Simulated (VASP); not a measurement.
The system is AlGaN2.

```
Ga Al N
1.0
    -1.58611    2.74722   -5.14280
    -1.58611    2.74722    5.14280
     6.34442    0.00000    0.00000
Ga Al N
4 4 8
Direct
  0.00063 0.99705 0.49750
  0.99843 0.99683 0.00204
  0.92548 0.41838 0.33860
  0.41366 0.91565 0.83659
  0.49646 0.49731 0.50336
  0.50268 0.50058 0.00420
  0.41711 0.91443 0.33099
  0.91171 0.40466 0.83036
  0.11184 0.22335 0.33331
  0.60584 0.71706 0.32757
  0.11108 0.22576 0.82833
  0.60987 0.72657 0.83776
  0.19348 0.81600 0.50223
  0.68323 0.30867 0.50295
  0.19136 0.81701 0.00338
  0.68905 0.32334 0.00539
```

- Program: VASP 6.6.1
- Task: relaxation of cell and atoms
- Functional: PBE
- Potentials or basis: VASP PAW PBE potentials, release 64 (Ga_d, Al, N)
- Cutoff: 600 eV
- k mesh: 3 × 3 × 3
- Occupations: gaussian, width 0.1 eV
- Spin: no spin polarisation

At the start: pressure 0.2 GPa; volume 11.20 Å³/atom.

Task: How do energy, volume and symmetry change on relaxing?

Result: Over 10 steps the energy falls by 24.1 meV/atom and the volume is 11.18 Å³/atom (-0.2 %); space group P1 (No. 1, to 0.1 Å) before, Cc (No. 9, to 0.1 Å).

Step by step:
| step | energy change (eV) | largest force (eV/Å) | pressure (GPa) | volume (Å³) |
| --- | --- | --- | --- | --- |
| 1 | 0.0000 | 1.9284 | 0.22 | 179.27 |
| 2 | -0.3439 | 0.3937 | -0.70 | 179.67 |
| 3 | -0.3526 | 0.3275 | -0.67 | 179.62 |
| 4 | -0.3705 | 0.1885 | 0.51 | 178.45 |
| 5 | -0.3706 | 0.1677 | 0.41 | 178.54 |
| 6 | -0.3790 | 0.1090 | 0.01 | 178.93 |
| 7 | -0.3816 | 0.1042 | -0.37 | 179.31 |
| 8 | -0.3843 | 0.0584 | 0.17 | 178.76 |
| 9 | -0.3844 | 0.0536 | 0.09 | 178.83 |
| 10 | -0.3848 | 0.0237 | -0.03 | 178.95 |

Final structure:
```
Ga Al N
1.0
    -1.58560    2.74575   -5.13689
    -1.58556    2.74616    5.13713
     6.34294    0.00034    0.00000
Ga Al N
4 4 8
Direct
  0.00010 0.99970 0.50155
  0.00305 0.99785 0.00066
  0.91632 0.41587 0.33392
  0.42051 0.91530 0.83496
  0.50197 0.49819 0.50043
  0.49847 0.49970 0.00114
  0.41925 0.91557 0.33519
  0.91539 0.41656 0.83442
  0.11502 0.23257 0.33730
  0.59808 0.71997 0.33107
  0.10885 0.23711 0.83817
  0.60393 0.71493 0.83008
  0.19550 0.81288 0.49826
  0.68478 0.30661 0.50454
  0.19191 0.80287 0.00545
  0.68878 0.31698 0.99741
```

Caveat: the k points lie up to 0.43 Å⁻¹ apart in the final cell.

The PBE cell relaxation behind this (16 atoms in its input) took 46 min on one MPI rank of virtual AMD Turin. Command: `mpirun -np 1 vasp_std > vasp.out`. The host was shared with other jobs.
